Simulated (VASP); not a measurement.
Set up this calculation in VASP 6.6.1, as the native input.

```yaml
Task: single point
Functional: PBE
Potentials_or_basis: VASP PAW PBE potentials, release 64 (Ru_pv)
Cutoff: 520 eV
k_mesh: 18 × 18 × 10
Occupations: gaussian, width 0.15 eV
Spin: no spin polarisation
Dipole_correction: no
Further_INCAR_settings: ALGO = Fast; EDIFF = 1e-07; NBANDS = 21
```

The structure of Ru lies in POSCAR:

```
Ru
1.0
    2.7833000000      0.0000000000      0.0000000000
   -1.3916500000      2.4104085063      0.0000000000
    0.0000000000      0.0000000000      4.2966597850
Ru
2
Direct
    0.3333333333      0.6666666667      0.2500000000
    0.6666666667      0.3333333333      0.7500000000
```

The input as run:

INCAR

```
SYSTEM = Ru
PREC = Accurate ; ENCUT = 520
EDIFF = 1E-7 ; ISMEAR = 0
SIGMA = 0.15 ; LREAL = .False.
LASPH = .True. ; NELM = 100
ALGO = Fast ; ISIF = 2
LWAVE = .False. ; LCHARG = .False.
GGA = PE ; NBANDS = 21
```

KPOINTS

```
regular mesh
0
Gamma
  18 18 10
  0 0 0
```

Potentials or basis: VASP PAW PBE potentials, release 64 (Ru_pv).

Launch:

```console
$ cat potpaw_PBE.64/Ru_pv/POTCAR > POTCAR
$ mpirun -np 1 vasp_std > vasp.out
```

Results of the run:

```json
{
 "Pressure": "-12.5 GPa",
 "Band gap on the k mesh": "zero (bands 14 and 15 overlap by 2.87 eV)"
}
```

Caveat: the stress differs along the axes, from -15 to -7 GPa.

It took 68 s on 1 thread of Intel(R) Xeon(R) Platinum 8488C (Sapphire Rapids), on a shared host, peak memory 0.23 GiB.
